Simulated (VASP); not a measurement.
Wanted: the native input for a VASP 6.6.1 run.

```yaml
Task: single point
Functional: r2SCAN
Potentials_or_basis: VASP PAW PBE potentials, release 64 (Sn_d, O)
Cutoff: 520 eV
k_mesh: 6 × 6 × 8
Occupations: fermi-dirac, width 0.05 eV
Spin: no spin polarisation
Dipole_correction: no
Further_INCAR_settings: ALGO = Normal; EDIFF = 1e-07; NBANDS = 35
```

The system is SnO2.

```
Sn O
1.0
     4.70620    0.00000    0.00000
     0.00000    4.70620    0.00000
     0.00000    0.00000    3.16511
Sn O
2 4
Cartesian
  2.3531 2.3531 1.5826
  0.0000 0.0000 0.0000
  3.7984 0.9078 1.5826
  3.2609 3.2609 0.0000
  0.9078 3.7984 1.5826
  1.4453 1.4453 0.0000
```

These files were run (other wordings do the same):

POSCAR

```
SnO2
1.0
    4.7062003841      0.0000000000      0.0000000000
    0.0000000000      4.7062003841      0.0000000000
    0.0000000000      0.0000000000      3.1651134496
Sn O
2 4
Direct
    0.5000000000      0.5000000000      0.5000000000
    0.0000000000      0.0000000000      0.0000000000
    0.8071000000      0.1929000000      0.5000000000
    0.6929000000      0.6929000000      0.0000000000
    0.1929000000      0.8071000000      0.5000000000
    0.3071000000      0.3071000000      0.0000000000
```

INCAR.step1

```
SYSTEM = SnO2
  PREC = Accurate
  ENCUT = 520
  ISMEAR = -1
  SIGMA = 0.05
  LREAL = .FALSE.
  LASPH = .TRUE.
  NELM = 60
  NBANDS = 35
  GGA = PE
  ALGO = Normal
  EDIFF = 1E-4
  LWAVE = .TRUE.
  LCHARG = .FALSE.
```

INCAR.step2

```
SYSTEM = SnO2
  PREC = Accurate
  ENCUT = 520
  EDIFF = 1E-7
  ISMEAR = -1
  SIGMA = 0.05
  LREAL = .FALSE.
  LASPH = .TRUE.
  NELM = 60
  ALGO = Normal
  ISIF = 2
  LWAVE = .FALSE.
  LCHARG = .TRUE.
  METAGGA = R2SCAN
  LMIXTAU = .TRUE.
  LELF = .TRUE.
  LVHAR = .TRUE.
  NBANDS = 35
  ISTART = 1
```

KPOINTS

```
Automatic mesh
0
G
  6 6 8
  0 0 0
```

Potentials or basis: VASP PAW PBE potentials, release 64 (Sn_d, O).

The run is started by

```bash
$ cat potpaw_PBE.64/Sn_d/POTCAR potpaw_PBE.64/O/POTCAR > POTCAR
$ cp INCAR.step1 INCAR
$ mpirun -np 1 vasp_std > vasp.out
$ cp INCAR.step2 INCAR
$ mpirun -np 1 vasp_std > vasp.out
```

It gave:

```
Pressure               : 9.5 GPa
Largest force          : 0.368 eV/Å
Band gap on the k mesh : 2.24 eV
```

Caveat: the cell stands under pressure; the PAW data sets were made with another functional, which shifts forces and pressure a little; spin-orbit coupling is left out, which moves the levels of the heavy elements.

It took 2.9 min on 1 thread of Intel(R) Xeon(R) 6975P-C (Granite Rapids), on a shared host, peak memory 0.24 GiB.
